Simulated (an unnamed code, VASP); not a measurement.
## Two plane-wave programs on InSe

```xyz
2
Lattice="0.0000 2.7058 2.7058 2.7058 0.0000 2.7058 2.7058 2.7058 0.0000" Properties=species:S:1:pos:R:3 pbc="T T T"
In    0.0000    0.0000    0.0000
Se    2.7058    2.7058    2.7058
```

Alike in both runs: task single point; functional r2SCAN; dispersion D3(BJ); k mesh 14 × 14 × 14; occupations gaussian, width 0.05 eV; no spin polarisation.

|  | VASP | unnamed code |
| --- | --- | --- |
| version | VASP 6.6.1 | unnamed code |
| potentials or method | VASP PAW PBE potentials, release 64 (In_d, Se) | scalar-relativistic, plane waves, PAW |
| plane-wave cutoff (eV) | 520 | 500 |
| valence electrons in the cell | 19 | 29 |

The unnamed code gave:

- gap on the k mesh at the Fermi level (eV): none
- pressure (GPa): 22.3

Task: Estimate VASP's values.

Result: gap on the k mesh at the Fermi level (eV): none; pressure (GPa): 22.5.

VASP's potentials were made for PBE, not for r2SCAN. A gap of «none» marks a metal or a gap that the smearing closes. VASP's potentials hold 19 valence electrons a cell and the unnamed code's 29, so a difference there can come from the potentials and not from the codes. The unnamed code's warnings: dispersion damping borrowed.

Cost of the runs:

|  | VASP | unnamed code |
| --- | --- | --- |
| wall time | not given | 14 s |
| run on | 1 core | 1 thread |
| processor | Intel Xeon 6975P-C (Granite Rapids) | Intel Xeon Platinum 8175M (Skylake/Cascade Lake) |
| launch command | `mpirun -np 1 vasp_std > vasp.out` | `dft run input.yaml --threads 1 --pin off --max-ram 2560MiB --backend cpu --events-out ev --progress --plain --runs-dir out` |

Each time is that of a single run on a shared host, so it is rough. A run may also have computed things that aren't shown. The unnamed code was a development build.
